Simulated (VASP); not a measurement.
# NiHO2 (Pnma) in VASP: single point with PBEsol

Aim: the single point of NiHO2 with PBEsol.

All numbers are computed with VASP 6.6.1; they aren't measurements. Logs are shortened: lines on timing, memory, paths and dates and some standing lists are left out, and cuts for length are marked.

## 1. The cell of the first run

Symmetry: Pnma, No. 62, orthorhombic system. The conventional cell has a = 9.754 Å, b = 2.963 Å, c = 4.511 Å, α = 90.00°, β = 90.00°, γ = 90.00°. Within 2.5 Å of Ni (site symmetry m) lie 6 O at 1.87 to 2.10 Å. Within 2.4 Å of O (site symmetry m) lie 1 H at 1.79 Å and 3 Ni at 1.87 to 1.92 Å. Within 1.3 Å of O (site symmetry m) lie 1 H at 0.97 Å. H (site symmetry m) has 1 O at 0.97 Å within 1.3 Å.

## 2. Single point, PBEsol

File INCAR:

```
PREC = Accurate
ENCUT = 520
EDIFF = 1E-6
ISMEAR = -1
SIGMA = 0.1
LREAL = Auto
LASPH = True
NELM = 100
ALGO = Fast
ISIF = 2
LWAVE = False
LCHARG = True
GGA = PS
LELF = True
LVHAR = True
NBANDS = 60
```

File KPOINTS:

```
regular mesh
0
Gamma
  3 10 7
```

File POSCAR:

```
NiHO2
1.0
    9.7537630600      0.0000000000      0.0000000000
    0.0000000000      2.9629315500      0.0000000000
    0.0000000000      0.0000000000      4.5111840800
Ni O H
4 8 4
Direct
    0.8524000000      0.2500000000      0.0516000000
    0.6476000000      0.7500000000      0.5516000000
    0.3524000000      0.2500000000      0.4484000000
    0.1476000000      0.7500000000      0.9484000000
    0.2028000000      0.2500000000      0.7069000000
    0.2972000000      0.7500000000      0.2069000000
    0.7028000000      0.2500000000      0.7931000000
    0.7972000000      0.7500000000      0.2931000000
    0.0519000000      0.2500000000      0.2050000000
    0.4481000000      0.7500000000      0.7050000000
    0.5519000000      0.2500000000      0.2950000000
    0.9481000000      0.7500000000      0.7950000000
    0.0820000000      0.2500000000      0.4090000000
    0.4180000000      0.7500000000      0.9090000000
    0.5820000000      0.2500000000      0.0910000000
    0.9180000000      0.7500000000      0.5910000000
```

Potentials or basis: VASP PAW PBE potentials, release 64 (Ni, O, H).

Command:

```bash
$ cat potpaw_PBE.64/Ni/POTCAR potpaw_PBE.64/O/POTCAR potpaw_PBE.64/H/POTCAR > POTCAR
$ mpirun -np 1 vasp_std > vasp.out
```

OUTCAR:

```text
PREC = Accurate
   ENCUT = 520
   EDIFF = 1E-6
   ISMEAR = -1
   LREAL = Auto
   LASPH = True
   NELM = 100
   ISIF = 2
   GGA = PS

 ion  position               nearest neighbor table
   1  0.852  0.250  0.052-   7 1.87   8 1.92   8 1.92   9 2.07  12 2.10  12 2.10
   2  0.648  0.750  0.552-   8 1.87   7 1.92   7 1.92  10 2.07  11 2.10  11 2.10
   3  0.352  0.250  0.448-   5 1.87   6 1.92   6 1.92  11 2.07  10 2.10  10 2.10
   4  0.148  0.750  0.948-   6 1.87   5 1.92   5 1.92  12 2.07   9 2.10   9 2.10
   5  0.203  0.250  0.707-   3 1.87   4 1.92   4 1.92
   6  0.297  0.750  0.207-   4 1.87   3 1.92   3 1.92
   7  0.703  0.250  0.793-   1 1.87   2 1.92   2 1.92
   8  0.797  0.750  0.293-   2 1.87   1 1.92   1 1.92
   9  0.052  0.250  0.205-  13 0.97   1 2.07   4 2.10   4 2.10
  10  0.448  0.750  0.705-  14 0.97   2 2.07   3 2.10   3 2.10
  11  0.552  0.250  0.295-  15 0.97   3 2.07   2 2.10   2 2.10
  12  0.948  0.750  0.795-  16 0.97   4 2.07   1 2.10   1 2.10
  13  0.082  0.250  0.409-   9 0.97
  14  0.418  0.750  0.909-  10 0.97
  15  0.582  0.250  0.091-  11 0.97
  16  0.918  0.750  0.591-  12 0.97

  LATTYP: Found a simple orthorhombic cell.
 ALAT       =     2.9629315500
 B/A-ratio  =     1.5225407688
 C/A-ratio  =     3.2919299334

  Lattice vectors:

 A1 = (   0.0000000000,   2.9629315500,   0.0000000000)
 A2 = (   0.0000000000,   0.0000000000,   4.5111840800)
 A3 = (   9.7537630600,   0.0000000000,   0.0000000000)

Analysis of symmetry for initial positions (statically):
=====================================================================
 Subroutine PRICEL returns:
 Original cell was already a primitive cell.

 Routine SETGRP: Setting up the symmetry group for a
 simple orthorhombic supercell.

 Subroutine GETGRP returns: Found  8 space group operations
 (whereof  2 operations were pure point group operations)
 out of a pool of  8 trial point group operations.

The static configuration has the point symmetry S_2 .
 The point group associated with its full space group is D_2h.

Analysis of symmetry for dynamics (positions and initial velocities):
=====================================================================
 Subroutine PRICEL returns:
 Original cell was already a primitive cell.

 Routine SETGRP: Setting up the symmetry group for a
 simple orthorhombic supercell.

 Subroutine GETGRP returns: Found  8 space group operations
 (whereof  2 operations were pure point group operations)
 out of a pool of  8 trial point group operations.

The dynamic configuration has the point symmetry S_2 .
 The point group associated with its full space group is D_2h.

 Subroutine INISYM returns: Found  8 space group operations
 (whereof  2 operations are pure point group operations),
 and found     1 'primitive' translations

----------------------------------------------------------------------------------------

                                     Primitive cell

  volume of cell :     130.3720

  direct lattice vectors                    reciprocal lattice vectors
     9.753763060  0.000000000  0.000000000     0.102524533  0.000000000  0.000000000
     0.000000000  2.962931550  0.000000000     0.000000000  0.337503578  0.000000000
     0.000000000  0.000000000  4.511184080     0.000000000  0.000000000  0.221671291

  length of vectors
     9.753763060  2.962931550  4.511184080     0.102524533  0.337503578  0.221671291

  position of ions in fractional coordinates (direct lattice)
     0.852400000  0.250000000  0.051600000
     0.647600000  0.750000000  0.551600000
     0.352400000  0.250000000  0.448400000
     0.147600000  0.750000000  0.948400000
     0.202800000  0.250000000  0.706900000
     0.297200000  0.750000000  0.206900000
[... 8 lines left out ...]
     0.582000000  0.250000000  0.091000000
     0.918000000  0.750000000  0.591000000

  ion indices of the primitive-cell ions
   primitive index   ion index
                 1           1
                 2           2
                 3           3
                 4           4
                 5           5
                 6           6
[... 8 lines left out ...]
                15          15
                16          16

----------------------------------------------------------------------------------------

 KPOINTS: regular mesh

Automatic generation of k-mesh.
 Grid dimensions read from file:
 generate k-points for:    3   10    7

 Generating k-lattice:

  Cartesian coordinates                     Fractional coordinates (reciprocal lattice)
     0.034174844  0.000000000  0.000000000     0.333333333  0.000000000  0.000000000
     0.000000000  0.033750358  0.000000000     0.000000000  0.100000000  0.000000000
     0.000000000  0.000000000  0.031667327     0.000000000  0.000000000  0.142857143

  Length of vectors
     0.034174844  0.033750358  0.031667327

  Shift w.r.t. Gamma in fractional coordinates (k-lattice)
     0.000000000  0.000000000  0.000000000

 Subroutine IBZKPT returns following result:
 ===========================================

 Found     48 irreducible k-points:

 Following reciprocal coordinates:
            Coordinates               Weight
  0.000000  0.000000  0.000000      1.000000
  0.333333  0.000000  0.000000      2.000000
  0.000000  0.100000  0.000000      2.000000
  0.333333  0.100000  0.000000      4.000000
  0.000000  0.200000  0.000000      2.000000
  0.333333  0.200000  0.000000      4.000000
[... 16 lines left out ...]
  0.000000  0.500000  0.142857      2.000000
  0.333333  0.500000  0.142857      4.000000
 [... further k-points ...]
   k-points           NKPTS =     48   k-points in BZ     NKDIM =     48   number of bands    NBANDS=     60
   number of dos      NEDOS =    301   number of ions     NIONS =     16
   total plane-waves  NPLWV =  69120
   dimension x,y,z NGX =    80 NGY =   24 NGZ =   36
   dimension x,y,z NGXF=   160 NGYF=   48 NGZF=   72
   ions per type =               4   8   4
   NGX,Y,Z   is equivalent  to a cutoff of  13.64, 13.47, 13.27 a.u.
   NGXF,Y,Z  is equivalent  to a cutoff of  27.27, 26.93, 26.53 a.u.
 SYSTEM =  unknown system
   PREC   = accura    normal or accurate (medium, high low for compatibility)
   ISTART =      0    job   : 0-new  1-cont  2-samecut
   ICHARG =      2    charge: 1-file 2-atom 10-const
   ISPIN  =      1    spin polarized calculation?
   LNONCOLLINEAR =      F non collinear calculations
   LSORBIT =      F    spin-orbit coupling
   LASPH  =      T    aspherical Exc in radial PAW
   ENCUT  =  520.0 eV  38.22 Ry    6.18 a.u.  18.14  5.51  8.39*2*pi/ulx,y,z
   NELM   =    100;   NELMIN=  2; NELMDL= -5     # of ELM steps
   EDIFF  = 0.1E-05   stopping-criterion for ELM
   LREAL  =      T    real-space projection
   EDIFFG = 0.1E-04   stopping-criterion for IOM
   NSW    =      0    number of steps for IOM
   IBRION =     -1    ionic relax: 0-MD 1-quasi-New 2-CG
   NFREE  =      0    steps in history (QN), initial steepest desc. (CG)
   ISIF   =      2    stress and relaxation
   ISYM   =      2    0-nonsym 1-usesym 2-fastsym
   POTIM  = 0.5000    time-step for ionic-motion
   TEBEG  =    0.0;   TEEND  =   0.0 temperature during run
   PSTRESS=    0.0 pullay stress
   NELECT =      92.0000    total number of electrons
   NUPDOWN=      -1.0000    fix difference up-down
   EMIN   =  10.00;   EMAX   =-10.00  energy-range for DOS
   EFERMI =   0.00;   METHOD = LEGACY
   ISMEAR =    -1;   SIGMA  =   0.10  broadening in eV -4-tet -1-fermi 0-gaus
   EFERMI_NEDOS =   21; number of points for ismear=-14 and -15
   IALGO  =     68    algorithm
   IMIX   =      4    mixing-type and parameters
     AMIX     =   0.40;   BMIX     =  1.00
     AMIX_MAG =   1.60;   BMIX_MAG =  1.00
  volume/ion in A,a.u.               =       8.15        54.99
  Fermi-wavevector in a.u.,A,eV,Ry     =   1.457503  2.754280 28.903042  2.124314
  Thomas-Fermi vector in A             =   2.574296
   LORBIT       =      0    0 simple, 1 ext, 2 COOP (PROOUT), +10 PAW based schemes
   GGA     = PS    functional components
   LHFCALC =     F    Hartree Fock is set to
   AEXX    =    0.0000 exact exchange contribution
   IVDW    =     0    specifies the selected vdW correction
   LEPSILON=     F    determine dielectric tensor
   LRPA    =     F    only Hartree local field effects (RPA)
 non-spin polarized calculation
 RMM-DIIS sequential band-by-band and
  energy-cutoff  :      520.00
  volume of cell :      130.37
 maximum number of plane-waves:      3536
 NGX is ok and might be reduce to    80
   NGX = 37   NGY = 11   NGZ = 17

 number of electron      91.9999980 magnetization

 Free energy of the ion-electron system (eV)
  ---------------------------------------------------
  ext. energy  EPLUGINS =         0.00000000
  ---------------------------------------------------
  free energy    TOTEN  =       -92.88188862 eV

  energy without entropy =      -92.56450894  energy(sigma->0) =      -92.72319878

 E-fermi :   4.1311     XC(G=0): -11.5296

 val. band max:        4.1309253803   @ k =   0.3333   0.3000   0.0000
 cond. band min:       4.1375620384   @ k =   0.0000   0.2000   0.2857
 fundamental gap:      0.0066366580
 Fermi energy:         4.1311390409

 k-point     1 :       0.0000    0.0000    0.0000
  band No.  band energies     occupation
      1     -16.2975      2.00000
      2     -15.9608      2.00000
      3     -15.4490      2.00000
      4     -15.0935      2.00000
      5     -14.3083      2.00000
      6     -14.1857      2.00000
[... 50 lines left out ...]
     57      13.6052      0.00000
     58      14.4184      0.00000

 k-point     2 :       0.3333    0.0000    0.0000
  band No.  band energies     occupation
      1     -16.2361      2.00000
      2     -16.0789      2.00000
      3     -15.3229      2.00000
      4     -15.1561      2.00000
      5     -14.2860      2.00000
      6     -14.2265      2.00000
[... 50 lines left out ...]
     57      13.3931      0.00000
     58      14.0037      0.00000

 k-point     3 :       0.0000    0.1000    0.0000
  band No.  band energies     occupation
      1     -16.2367      2.00000
      2     -15.9154      2.00000
      3     -15.4134      2.00000
      4     -15.0875      2.00000
      5     -14.2910      2.00000
      6     -14.1644      2.00000
[... 1216 lines left out ...]
      3     -15.2674      2.00000
      4     -15.2674      2.00000
      5     -13.9107      2.00000
      6     -13.9107      2.00000
[... 50 lines left out ...]
     57      14.5309      0.00000
     58      14.5389      0.00000

 k-point    24 :       0.3333    0.5000    0.1429
  band No.  band energies     occupation
      1     -15.2991      2.00000
      2     -15.2991      2.00000
      3     -15.2781      2.00000
      4     -15.2781      2.00000
      5     -13.8995      2.00000
      6     -13.8995      2.00000
[... 50 lines left out ...]
     57      14.6812      0.00000
     58      14.6945      0.00000

 [... further k-points ...]

 [bands above 58 left out]

------------------------ aborting loop because EDIFF is reached ----------------------------------------

  FORCE on cell =-STRESS in cart. coord.  units (eV):
  Direction    XX          YY          ZZ          XY          YZ          ZX
  --------------------------------------------------------------------------------------
  -------------------------------------------------------------------------------------
  Total       -7.5715901    -10.4985071     -4.7455324      0.0000000      0.0000000      0.0000000
  in kB      -93.0493418   -129.0190261    -58.3191457      0.0000000      0.0000000      0.0000000
  external PRESSURE =     -93.4625045 kB  Pullay stress =       0.0000000 kB

 VOLUME and BASIS-vectors are now :
 -----------------------------------------------------------------------------
  energy-cutoff  :      520.00
  volume of cell :      130.37
      direct lattice vectors                 reciprocal lattice vectors
     9.753763060  0.000000000  0.000000000     0.102524533  0.000000000  0.000000000
     0.000000000  2.962931550  0.000000000     0.000000000  0.337503578  0.000000000
     0.000000000  0.000000000  4.511184080     0.000000000  0.000000000  0.221671291

 POSITION                                       TOTAL-FORCE (eV/Angst)
 -----------------------------------------------------------------------------------
      8.31411      0.74073      0.23278         0.978088      0.000000     -0.733850
      6.31654      2.22220      2.48837        -0.978088      0.000000     -0.733850
      3.43723      0.74073      2.02281         0.978088      0.000000      0.733850
      1.43966      2.22220      4.27841        -0.978088     -0.000000      0.733850
      1.97806      0.74073      3.18896        -0.297738      0.000000      0.179287
      2.89882      2.22220      0.93336         0.297738      0.000000      0.179287
[... 8 lines left out ...]
      5.67669      0.74073      0.41052         0.718564     -0.000000     -1.610584
      8.95395      2.22220      2.66611        -0.718564      0.000000     -1.610584
 -----------------------------------------------------------------------------------
    total drift:                               -0.000000     -0.000000      0.000000

  FREE ENERGIE OF THE ION-ELECTRON SYSTEM (eV)
  ---------------------------------------------------
  free  energy   TOTEN  =       -92.8818886167 eV

  energy  without entropy=      -92.5645089373  energy(sigma->0) =      -92.72319878
```

It took 12 min on 1 thread of Intel Xeon Platinum 8488C (Sapphire Rapids), shared host; peak memory 0.4 GiB.

Results:

```yaml
Free_energy: -92.8819 eV
Pressure: -9.3 GPa
Largest_force: 2.604 eV/Å
Band_gap_on_the_k_mesh: zero (bands 46 and 47 overlap by 0.62 eV)
```

Forces on the atoms (eV/Å):
```
Ni   0.978  0.000 -0.734
Ni  -0.978  0.000 -0.734
Ni   0.978  0.000  0.734
Ni  -0.978  0.000  0.734
O   -0.298  0.000  0.179
O    0.298  0.000  0.179
O   -0.298  0.000 -0.179
O    0.298  0.000 -0.179
O   -0.507  0.000 -2.554
O    0.507  0.000 -2.554
O   -0.507  0.000  2.554
O    0.507  0.000  2.554
H    0.719  0.000  1.611
H   -0.719  0.000  1.611
H    0.719  0.000 -1.611
H   -0.719  0.000 -1.611
```

Caveat: the cell stands under tension; the PAW data sets were made with another functional, which shifts forces and pressure a little; the run has no spin polarisation; semilocal functionals often make such compounds metallic where correlation or magnetic order opens a gap, which also shifts bond lengths.
